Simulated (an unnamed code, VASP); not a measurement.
## AlH9C3 in VASP and in the unnamed code

```
CELL_PARAMETERS angstrom
15.28199 0.00000 0.00000
0.00000 15.78199 0.00000
0.00000 0.00000 16.28199
ATOMIC_POSITIONS crystal
Al 0.50300 0.50424 0.49954
C 0.55089 0.41983 0.57616
C 0.39856 0.56908 0.53166
C 0.55668 0.52321 0.39132
H 0.60747 0.38538 0.55131
H 0.57154 0.44965 0.63419
H 0.50094 0.37259 0.59308
H 0.38846 0.62607 0.49405
H 0.33942 0.52966 0.52477
H 0.40047 0.58854 0.59651
H 0.51166 0.50389 0.34181
H 0.61802 0.48808 0.38245
H 0.57039 0.59084 0.38074
```

Alike in both runs: task single point; functional revPBE; dispersion D3(BJ); k mesh 1 × 1 × 1; occupations gaussian, width 0.005 eV; no spin polarisation.

|  | VASP | unnamed code |
| --- | --- | --- |
| version | VASP 6.6.1 | unnamed code |
| potentials or method | VASP PAW PBE potentials, release 64 (Al, C, H) | scalar-relativistic, plane waves, PAW |
| plane-wave cutoff (eV) | 520 | 420 |
| valence electrons in the cell | 24 | 24 |

|  | VASP | unnamed code | unnamed code less VASP |
| --- | --- | --- | --- |
| rms of the force components (eV/Å) | 0.029 | 0.024 | -0.0046 |

VASP's potentials were made for PBE, not for revPBE. Atom by atom the forces differ by 0.017 eV/Å (rms over components).

Time and hardware:

- unnamed code: 3.2 s of wall time on 1 NVIDIA H100 GPU, with 2 threads of an AMD EPYC 7R13 (Zen 3).

Each time is that of a single run on a host shared with other jobs, which can slow it. A time includes anything else that the run computed. The unnamed code was a development build.
